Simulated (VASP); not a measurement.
Set up this calculation in VASP 6.6.1, as the native input.

```
Task                   : single point
Functional             : PBEsol
Dispersion             : D3(BJ)
Potentials or basis    : VASP PAW PBE potentials, release 64 (P)
Cutoff                 : 520 eV
k mesh                 : 14 × 14 × 12
Occupations            : gaussian, width 0.1 eV
Spin                   : no spin polarisation
Dipole correction      : no
Further INCAR settings : ALGO = Normal; EDIFF = 1e-06; NBANDS = 18
```

The structure of P lies in POSCAR:

```
P
1.0
    1.6645311378     -5.0570868245      0.0000000000
    1.6645311378      5.0570868245      0.0000000000
    0.0000000000      0.0000000000      4.0653266886
P
4
Direct
    0.1077481833      0.8922518167      0.9323604257
    0.6077481833      0.3922518167      0.5676395743
    0.8922518167      0.1077481833      0.0676395743
    0.3922518167      0.6077481833      0.4323604257
```

The input as run:

INCAR

```
SYSTEM = P
ALGO = Normal
EDIFF = 1E-6
ENCUT = 520
GGA = PS
ISIF = 2
ISMEAR = 0
IVDW = 12
LASPH = .True.
LCHARG = .True.
LELF = .True.
LREAL = .False.
LVHAR = .True.
LWAVE = .False.
NBANDS = 18
NELM = 80
PREC = Accurate
SIGMA = 0.1
```

KPOINTS

```
k-points
0
Gamma
  14 14 12
  0 0 0
```

Potentials or basis: VASP PAW PBE potentials, release 64 (P).

The run is started by

```bash
$ cat potpaw_PBE.64/P/POTCAR > POTCAR
$ mpirun -np 1 vasp_std > vasp.out
```

It gave:

The pressure is -2.1 GPa. The largest force is 0.035 eV/Å, the band gap on the k mesh is zero (bands 10 and 11 overlap by 0.35 eV) and the dispersion energy per atom is -0.329 eV.

Caveat: the PAW data sets were made with another functional, which shifts forces and pressure a little.

Wall time 4.6 min on 1 thread of AMD EPYC 9R45 (Zen 5), with other jobs on the host, peak memory 0.43 GiB.
